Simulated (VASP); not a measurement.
**ZrGa3: electric field gradients with LDA**

The system is ZrGa3.

```
Zr Ga
1.0
    -2.02444    2.02444    4.45010
     2.02444   -2.02444    4.45010
     2.02444    2.02444   -4.45010
Zr Ga
1 3
Direct
  0.00000 0.00000 0.00000
  0.50000 0.50000 0.00000
  0.75000 0.25000 0.50000
  0.25000 0.75000 0.50000
```

```yaml
Program: VASP 6.6.1
Task: electric field gradients
Functional: LDA
Potentials_or_basis: VASP PAW LDA potentials, release 64 (Zr_sv, Ga_d)
Cutoff: 520 eV
k_mesh: 12 × 12 × 12
Occupations: fermi-dirac, width 0.03 eV
Spin: no spin polarisation
Dipole_correction: no
Further_INCAR_settings: ALGO = Normal; EDIFF = 1e-08; NBANDS = 34
```

The pressure is -9.8 GPa, the band gap on the k mesh is zero (an odd number of electrons rules out a gap without spin polarisation) and the largest electric field gradient by atom is Zr -44.0; Ga +93.7, -44.3 (each value once) V/Å².

Stress tensor (GPa, compression positive):
```
-12.63   0.00   0.00
  0.00 -12.63   0.00
  0.00   0.00  -4.18
```

Levels at points of the mesh, in eV from the Fermi level:
| k point | band 22 | band 23 | band 24 | band 25 | band 26 | band 27 | band 28 | band 29 | band 30 | band 31 |
| --- | --- | --- | --- | --- | --- | --- | --- | --- | --- | --- |
| (0.00, 0.00, 0.00) | -2.20 | -1.50 | -1.45 | -1.45 | -0.90 | 1.54 | 1.89 | 1.89 | 3.96 | 4.05 |
| (0.50, 0.00, 0.00) | -3.72 | -3.55 | -1.43 | -0.19 | 0.58 | 2.16 | 2.29 | 2.41 | 3.30 | 4.12 |
| (0.50, 0.50, 0.00) | -5.48 | -3.32 | -2.27 | -2.25 | -1.12 | 2.47 | 2.54 | 2.66 | 3.70 | 3.84 |
| (0.50, 0.50, 0.50) | -2.88 | -1.02 | -1.02 | 0.04 | 1.20 | 1.20 | 1.60 | 3.07 | 4.38 | 4.60 |

Electric field gradients, principal values (V/Å²):
| atom | least | middle | greatest (by size) |
| --- | --- | --- | --- |
| 1 Zr | 21.977 | 21.978 | -43.955 |
| 2 Ga | -46.846 | -46.852 | 93.698 |
| 3 Ga | 22.149 | 22.155 | -44.304 |
| 4 Ga | 22.149 | 22.155 | -44.304 |

Run time: 11 min on 1 thread of Intel Xeon 8481C (shared host), peak memory 0.45 GiB.

Caveat: the stress differs along the axes, from -13 to -4 GPa; without QUAD_EFG the Cq values of the log hold for a quadrupole moment of 1 mb, not for the nuclei.
